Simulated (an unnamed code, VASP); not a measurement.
One calculation of WC, two programs

File INCAR:

```
SYSTEM = WC
PREC = Accurate
ENCUT = 600
EDIFF = 1E-6
ISMEAR = 0
SIGMA = 0.1
LREAL = .False.
LASPH = .True.
NELM = 120
ALGO = Normal
ISIF = 2
LWAVE = .False.
LCHARG = .True.
LELF = .True.
LVHAR = .True.
NBANDS = 16
GGA_COMPAT = .False.
```

File KPOINTS:

```
Automatic mesh
0
Gamma
  9 9 6
  0 0 0
```

File POSCAR:

```
WC
1.0
    2.9000000000      0.0000000000      0.0000000000
   -1.4500000000      2.5114737000      0.0000000000
    0.0000000000      0.0000000000      2.8300000000
W C
1 1
Direct
    0.0000000000      0.0000000000      0.0000000000
    0.3333333000      0.6666667000      0.5000000000
```

Input for the unnamed code:

```yaml
crystal:
  lattice:
    - [2.9, 0.0, 0.0]
    - [-1.45, 2.5114737, 0.0]
    - [0.0, 0.0, 2.83]
  atoms:
    - { symbol: W, position: [0.0, 0.0, 0.0] }
    - { symbol: C, position: [0.3333333, 0.6666667, 0.5] }
basis:
  ecutwfc: 420
kpoints:
  mp_grid: { grid: [9, 9, 6] }
hamiltonian:
  xc: lda
  pseudopotentials: { kind: paw, paw: { folder: soft_1 } }
scf:
  occupations: { method: gaussian, width: 0.1 }
output:
  forces: true
  stress: true
  eigenvalues: true
```

Alike in both runs: task single point; functional LDA; k mesh 9 × 9 × 6; occupations gaussian, width 0.1 eV; no spin polarisation.

|  | VASP | unnamed code |
| --- | --- | --- |
| version | VASP 6.6.1 | unnamed code |
| potentials or method | VASP PAW LDA potentials, release 64 (W_sv, C) | scalar-relativistic, plane waves, PAW |
| plane-wave cutoff (eV) | 600 | 420 |
| valence electrons in the cell | 18 | 18 |

VASP gave:

| Property | Result |
| --- | --- |
| gap on the k mesh at the Fermi level (eV) | none |
| pressure (GPa) | -4.6 |
| traceless stress, the component that is largest in VASP (GPa) | -2.08 |

Task: Which values does the unnamed code return?

Result: gap on the k mesh at the Fermi level (eV): none; pressure (GPa): -6.9; traceless stress, the component that is largest in VASP (GPa): -2.30.

The unnamed code warns that its potentials were made for another functional, while VASP's fit it. LDA's correlation is that of Perdew and Zunger in VASP and of Perdew and Wang (1992) in the unnamed code. A gap of «none» marks a metal or a gap that the smearing closes.

The k mesh is coarse, so the values compare programs but aren't converged. Spin-orbit coupling is off throughout.

Run times:

|  | unnamed code | VASP |
| --- | --- | --- |
| wall time | 0.47 s | not given |
| run on | 4 threads | 1 core |
| processor | AMD EPYC 7R13 (Zen 3) | AMD EPYC 7R43 (Zen 3) |
| launch command | `dft run input.yaml --threads 4 --pin off --max-ram 46080MiB --backend cpu --events-out ev --progress --plain --runs-dir out` | `mpirun -np 1 vasp_std > vasp.out` |

Each run was timed once on a shared host, so it is rough. A time includes anything else that the run computed. The unnamed code was a development build.
